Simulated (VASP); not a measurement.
# SbI6 (P1) in VASP: notebook

The runs below take SbI6 through single point, with PBE.

All numbers are computed with VASP 6.6.1; they aren't measurements. Logs are shortened: lines on timing, memory, paths and dates and some standing lists are left out, and cuts for length are marked.

**1. The cell of the first run**

The typed cell holds 7 atoms: a = 7.427 Å, b = 7.427 Å, c = 8.138 Å, α = 117.15°, β = 117.15°, γ = 60.00°.

**2. Single point, PBE**

The input, INCAR:

```
SYSTEM = SbI6
PREC = Accurate
ENCUT = 400
EDIFF = 1E-6
ISMEAR = 1
SIGMA = 0.15
LREAL = .FALSE.
LASPH = .TRUE.
NELM = 120
ALGO = Normal
ISIF = 2
LWAVE = .FALSE.
LCHARG = .FALSE.
GGA = PE
NBANDS = 32
GGA_COMPAT = .FALSE.
```

The input, KPOINTS:

```
Automatic mesh
0
G
  2 2 2
  0 0 0
```

The input, POSCAR:

```
SbI6
1.0
    3.7132516800      6.4315405600      0.0000003100
   -3.7132516800      6.4315405600      0.0000003100
    0.0000000000     -4.2876940400      6.9168437900
Sb I
1 6
Direct
   -0.0806861110     -0.1605301468      0.5387354678
    0.3743695918     -0.0331794058      0.3224020900
    0.8311598479      0.4107124518      0.2599831180
   -0.1558648903      0.8194231623      0.0850240098
    0.5982849752      0.9206832674      0.7228400237
    0.2974892463      0.6094748319      0.7696470935
    0.9596277464      0.2491628419      0.7470338759
```

Potentials or basis: VASP PAW PBE potentials, release 64 (Sb, I).

On the command line:

```
> cat potpaw_PBE.64/Sb/POTCAR potpaw_PBE.64/I/POTCAR > POTCAR
> mpirun -np 1 vasp_std > vasp.out
```

OUTCAR:

```text
SYSTEM = SbI6
   PREC = Accurate
   ENCUT = 400
   EDIFF = 1E-6
   ISMEAR = 1
   LREAL = .FALSE.
   LASPH = .TRUE.
   NELM = 120
   ISIF = 2
   GGA = PE

 ion  position               nearest neighbor table
   1  0.919  0.839  0.539-   6 2.77   7 2.82   5 3.05   3 3.14   2 3.40   4 3.42
   2  0.374  0.967  0.322-   5 3.00   1 3.40
   3  0.831  0.411  0.260-   1 3.14
   4  0.844  0.819  0.085-   5 2.89   1 3.42
   5  0.598  0.921  0.723-   4 2.89   2 3.00   1 3.05
   6  0.297  0.609  0.770-   1 2.77
   7  0.960  0.249  0.747-   1 2.82

  LATTYP: Found a trigonal (rhomboedric) cell.
 ALAT       =     8.1380002608
 COS(alpha) =     0.5836070496

  Lattice vectors:

 A1 = (  -3.7132516800,   2.1438465200,   6.9168441000)
 A2 = (   0.0000000000,  -4.2876940400,   6.9168437900)
 A3 = (   3.7132516800,   2.1438465200,   6.9168441000)

Analysis of symmetry for initial positions (statically):
=====================================================================
 Subroutine PRICEL returns:
 Original cell was already a primitive cell.

 Routine SETGRP: Setting up the symmetry group for a
 trigonal (rhombohedral) supercell.

 Subroutine GETGRP returns: Found  1 space group operations
 (whereof  1 operations were pure point group operations)
 out of a pool of 12 trial point group operations.

The static configuration has the point symmetry C_1 .

Analysis of symmetry for dynamics (positions and initial velocities):
=====================================================================
 Subroutine PRICEL returns:
 Original cell was already a primitive cell.

 Routine SETGRP: Setting up the symmetry group for a
 trigonal (rhombohedral) supercell.

 Subroutine GETGRP returns: Found  1 space group operations
 (whereof  1 operations were pure point group operations)
 out of a pool of 12 trial point group operations.

The dynamic configuration has the point symmetry C_1 .

 Subroutine INISYM returns: Found  1 space group operations
 (whereof  1 operations are pure point group operations),
 and found     1 'primitive' translations

----------------------------------------------------------------------------------------

                                     Primitive cell

  volume of cell :     330.3752

[... 80 lines left out ...]
   NELM   =    120;   NELMIN=  2; NELMDL= -5     # of ELM steps
   EDIFF  = 0.1E-05   stopping-criterion for ELM
   LREAL  =      F    real-space projection
   EDIFFG = 0.1E-04   stopping-criterion for IOM
   NSW    =      0    number of steps for IOM
   IBRION =     -1    ionic relax: 0-MD 1-quasi-New 2-CG
   NFREE  =      0    steps in history (QN), initial steepest desc. (CG)
   ISIF   =      2    stress and relaxation
   ISYM   =      2    0-nonsym 1-usesym 2-fastsym
   POTIM  = 0.5000    time-step for ionic-motion
   TEBEG  =    0.0;   TEEND  =   0.0 temperature during run
   PSTRESS=    0.0 pullay stress
   NELECT =      47.0000    total number of electrons
   NUPDOWN=      -1.0000    fix difference up-down
   EMIN   =  10.00;   EMAX   =-10.00  energy-range for DOS
   EFERMI =   0.00;   METHOD = LEGACY
   ISMEAR =     1;   SIGMA  =   0.15  broadening in eV -4-tet -1-fermi 0-gaus
   EFERMI_NEDOS =   21; number of points for ismear=-14 and -15
   IALGO  =     38    algorithm
   IMIX   =      4    mixing-type and parameters
     AMIX     =   0.40;   BMIX     =  1.00
     AMIX_MAG =   1.60;   BMIX_MAG =  1.00
  volume/ion in A,a.u.               =      47.20       318.50
  Fermi-wavevector in a.u.,A,eV,Ry     =   0.854617  1.614992  9.937296  0.730371
  Thomas-Fermi vector in A             =   1.971241
   LORBIT       =      0    0 simple, 1 ext, 2 COOP (PROOUT), +10 PAW based schemes
   GGA     = PE    functional components
   LHFCALC =     F    Hartree Fock is set to
   AEXX    =    0.0000 exact exchange contribution
   IVDW    =     0    specifies the selected vdW correction
   LEPSILON=     F    determine dielectric tensor
   LRPA    =     F    only Hartree local field effects (RPA)
 non-spin polarized calculation
 Methfessel and Paxton  Order N= 1 SIGMA  =   0.15
  energy-cutoff  :      400.00
  volume of cell :      330.38
 maximum number of plane-waves:      6030
   NGX = 25   NGY = 25   NGZ = 27

 number of electron      47.0000000 magnetization

 Free energy of the ion-electron system (eV)
  ---------------------------------------------------
  ext. energy  EPLUGINS =         0.00000000
  ---------------------------------------------------
  free energy    TOTEN  =       -13.46896818 eV

  energy without entropy =      -13.45241513  energy(sigma->0) =      -13.46345049

 E-fermi :   1.8381     XC(G=0):  -7.4462

 val. band max:        1.8341935701   @ k =   0.0000   0.0000   0.5000
 cond. band min:       1.8384299484   @ k =   0.5000   0.5000   0.5000
 fundamental gap:      0.0042363784
 Fermi energy:         1.8380966445

 k-point     1 :       0.0000    0.0000    0.0000
  band No.  band energies     occupation
      1     -11.7533      2.00000
      2     -10.3699      2.00000
      3     -10.1743      2.00000
      4      -9.8405      2.00000
      5      -9.7068      2.00000
      6      -9.4512      2.00000
[... 269 lines left out ...]
     31       8.0996      0.00000
     32       8.2034      0.00000

------------------------ aborting loop because EDIFF is reached ----------------------------------------

  FORCE on cell =-STRESS in cart. coord.  units (eV):
  Direction    XX          YY          ZZ          XY          YZ          ZX
  --------------------------------------------------------------------------------------
  -------------------------------------------------------------------------------------
  Total       -0.6988363      1.3842715      1.4913920      0.2715539      0.3525210     -0.0784532
  in kB       -3.3890554      6.7131214      7.2326093      1.3169196      1.7095753     -0.3804642
  external PRESSURE =       3.5188918 kB  Pullay stress =       0.0000000 kB

 VOLUME and BASIS-vectors are now :
 -----------------------------------------------------------------------------
  energy-cutoff  :      400.00
  volume of cell :      330.38
      direct lattice vectors                 reciprocal lattice vectors
     3.713251680  6.431540560  0.000000310     0.134652871  0.077741869  0.048191539
    -3.713251680  6.431540560  0.000000310    -0.134652871  0.077741869  0.048191539
     0.000000000 -4.287694040  6.916843790     0.000000000 -0.000000007  0.144574607

 POSITION                                       TOTAL-FORCE (eV/Angst)
 -----------------------------------------------------------------------------------
      0.29648      9.00176      3.72635        -0.004686     -0.033435     -0.036585
     -2.19992      7.24356      2.23001         0.015792      0.007804      0.031837
      1.56123      6.87242      1.79826        -0.000107      0.002011      0.001245
      0.09176     10.33469      0.58810        -0.012906      0.003699      0.006083
     -1.19715      6.66999      4.99977         0.000478      0.009623     -0.018182
     -1.15848      2.53316      5.32353         0.000939      0.002878      0.009942
      2.63814      4.57133      5.16712         0.000492      0.007420      0.005660
 -----------------------------------------------------------------------------------
    total drift:                                0.000154      0.000173     -0.000171

  FREE ENERGIE OF THE ION-ELECTRON SYSTEM (eV)
  ---------------------------------------------------
  free  energy   TOTEN  =       -13.4689681756 eV

  energy  without entropy=      -13.4524151292  energy(sigma->0) =      -13.46345049
```

OSZICAR:

```text
N       E                     dE             d eps       ncg     rms          rms(c)
DAV:   1     0.262498393387E+03    0.26250E+03   -0.14268E+04   512   0.929E+02
DAV:   2     0.108529121355E+02   -0.25165E+03   -0.24290E+03   680   0.172E+02
DAV:   3    -0.134910233196E+02   -0.24344E+02   -0.24103E+02   608   0.606E+01
DAV:   4    -0.141700811273E+02   -0.67906E+00   -0.67858E+00   688   0.120E+01
DAV:   5    -0.141816612225E+02   -0.11580E-01   -0.11580E-01   632   0.183E+00    0.947E+00
DAV:   6    -0.135053612414E+02    0.67630E+00   -0.65450E-01   624   0.452E+00    0.643E+00
DAV:   7    -0.134770975537E+02    0.28264E-01   -0.70773E-01   640   0.316E+00    0.253E+00
DAV:   8    -0.134679839418E+02    0.91136E-02   -0.79263E-02   592   0.149E+00    0.157E+00
DAV:   9    -0.134703142809E+02   -0.23303E-02   -0.17467E-02   624   0.682E-01    0.385E-01
DAV:  10    -0.134689935939E+02    0.13207E-02   -0.38096E-03   600   0.315E-01    0.146E-01
DAV:  11    -0.134688892479E+02    0.10435E-03   -0.13368E-03   632   0.164E-01    0.701E-02
DAV:  12    -0.134689295021E+02   -0.40254E-04   -0.19948E-04   640   0.664E-02    0.643E-02
DAV:  13    -0.134689640226E+02   -0.34521E-04   -0.64990E-05   624   0.331E-02    0.211E-02
DAV:  14    -0.134689666094E+02   -0.25868E-05   -0.96788E-06   632   0.157E-02    0.111E-02
DAV:  15    -0.134689678339E+02   -0.12245E-05   -0.41857E-06   632   0.793E-03    0.128E-02
DAV:  16    -0.134689681756E+02   -0.34166E-06   -0.39823E-07   432   0.312E-03
   1 F= -.13468968E+02 E0= -.13463450E+02  d E =-.165530E-01
```

stdout:

```text
POSCAR found type information on POSCAR SbI
 POSCAR found :  2 types and       7 ions
 scaLAPACK will be used
 LDA part: xc-table for (Slater+PW92), standard interpolation
 POSCAR, INCAR and KPOINTS ok, starting setup
 FFT: planning ... GRIDC
 FFT: planning ... GRID_SOFT
 FFT: planning ... GRID
 WAVECAR not read
 entering main loop
```

Run time: 1.7 min. Hardware: 1 thread of Intel Xeon (Emerald Rapids), shared host; peak memory 0.35 GiB.

What came out:

```
Free energy            : -13.4690 eV
Pressure               : 0.4 GPa
Largest force          : 0.050 eV/Å
Band gap on the k mesh : zero (an odd number of electrons rules out a gap without spin polarisation)
```

Forces on the atoms (eV/Å):
```
Sb  -0.005 -0.033 -0.037
I    0.016  0.008  0.032
I    0.000  0.002  0.001
I   -0.013  0.004  0.006
I    0.000  0.010 -0.018
I    0.001  0.003  0.010
I    0.000  0.007  0.006
```

Stress tensor (GPa, compression positive):
```
-0.34  0.13 -0.04
 0.13  0.67  0.17
-0.04  0.17  0.72
```

Levels at points of the mesh, in eV from the Fermi level:
| k point | band 21 | band 22 | band 23 | band 24 | band 25 | band 26 |
| --- | --- | --- | --- | --- | --- | --- |
| (0.00, 0.00, 0.00) | -0.69 | -0.45 | -0.33 | 0.07 | 0.74 | 1.91 |
| (0.50, 0.00, 0.00) | -0.81 | -0.71 | -0.59 | -0.31 | 0.81 | 2.04 |
| (0.00, 0.50, 0.00) | -0.80 | -0.68 | -0.52 | -0.28 | 0.66 | 1.86 |
| (0.50, 0.50, 0.50) | -0.85 | -0.61 | -0.38 | 0.00 | 1.03 | 1.81 |
| (0.50, 0.50, 0.00) | -0.82 | -0.65 | -0.25 | 0.03 | 0.70 | 2.08 |
| (0.00, 0.50, 0.50) | -0.99 | -0.65 | -0.50 | -0.24 | 1.09 | 1.76 |
| (0.50, 0.00, 0.50) | -0.86 | -0.77 | -0.65 | 0.01 | 0.94 | 1.84 |
| (0.00, 0.00, 0.50) | -0.73 | -0.60 | 0.00 | 0.12 | 1.15 | 1.75 |

Caveat: the k points lie up to 0.51 Å⁻¹ apart, too coarse for converged energies and pressures of a metal; spin-orbit coupling is left out, which moves the levels of the heavy elements; an odd number of electrons without spin polarisation forces a metal; a magnetic or distorted state may lie lower.

**3. Single point, PBE**

The input, INCAR:

```
ALGO = Normal
EDIFF = 1E-6
ENCUT = 400
GGA = PE
GGA_COMPAT = False
ISIF = 2
ISMEAR = 1
LASPH = True
LCHARG = True
LELF = True
LREAL = False
LVHAR = True
LWAVE = False
NBANDS = 32
NELM = 120
PREC = Accurate
SIGMA = 0.15
```

The input, KPOINTS:

```
k-points
0
Gamma
  2 2 2
```

The input, POSCAR:

```
SbI6
1.0
    3.7132516800      6.4315405600      0.0000003100
   -3.7132516800      6.4315405600      0.0000003100
    0.0000000000     -4.2876940400      6.9168437900
Sb I
1 6
Direct
    0.1069197790      0.1220421043      0.4770691704
    0.3115157711     -0.0974430421      0.0965135189
    1.0233560532      0.4730189965      0.3709566985
   -0.1447426742      0.8792468982      0.1662389389
    0.5371892350      0.9488850024      0.7458745196
    0.4227025290      0.4518010145      0.9473936275
    0.8401395734      0.3063403131      0.7094402872
```

Potentials or basis: VASP PAW PBE potentials, release 64 (Sb, I).

On the command line:

```
> cat potpaw_PBE.64/Sb/POTCAR potpaw_PBE.64/I/POTCAR > POTCAR
> mpirun -np 1 vasp_std > vasp.out
```

Run time: 63 s. Hardware: 1 thread of Intel Xeon 8481C, shared host; peak memory 0.35 GiB.

It converged, with:

| Item | Value |
| --- | --- |
| Free energy | -13.8907 eV |
| Pressure | 1.3 GPa |
| Largest force | 0.037 eV/Å |
| Band gap on the k mesh | zero (an odd number of electrons rules out a gap without spin polarisation) |

Forces in eV/Å, atoms in the order of the input:
```
Sb   0.013  0.006  0.000
I   -0.013 -0.012 -0.003
I   -0.016  0.018  0.006
I   -0.001 -0.034 -0.015
I    0.000  0.027  0.002
I    0.024 -0.009 -0.004
I   -0.007  0.004  0.015
```

Stress tensor (GPa, compression positive):
```
1.03 0.44 0.53
0.44 1.29 0.16
0.53 0.16 1.59
```

Levels at points of the mesh, in eV from the Fermi level:
```
           k point  band 20  band 21  band 22  band 23  band 24  band 25  band 26  band 27
(0.00, 0.00, 0.00)    -1.09    -0.94    -0.84    -0.54    -0.25     1.38     2.10     2.39
(0.50, 0.00, 0.00)    -1.17    -1.13    -0.91    -0.84     0.44     1.29     1.89     2.27
(0.00, 0.50, 0.00)    -1.35    -1.11    -0.92    -0.65     0.08     1.34     2.08     2.20
(0.50, 0.50, 0.50)    -1.08    -1.06    -1.00    -0.81    -0.39     1.35     2.03     2.39
(0.50, 0.50, 0.00)    -1.29    -1.08    -1.04    -0.70     0.07     1.29     2.10     2.42
(0.00, 0.50, 0.50)    -1.29    -1.22    -0.84    -0.24    -0.03     1.30     1.76     2.41
(0.50, 0.00, 0.50)    -1.20    -1.10    -0.99    -0.85    -0.46     1.35     2.08     2.45
(0.00, 0.00, 0.50)    -1.36    -1.13    -0.90    -0.39     0.47     1.35     2.09     2.34
```

Caveat: the k points lie up to 0.51 Å⁻¹ apart, too coarse for converged energies and pressures of a metal; spin-orbit coupling is left out, which moves the levels of the heavy elements; an odd number of electrons without spin polarisation forces a metal; a magnetic or distorted state may lie lower.

The gap in the log of VASP goes by the Fermi energy; the results here count the filled bands.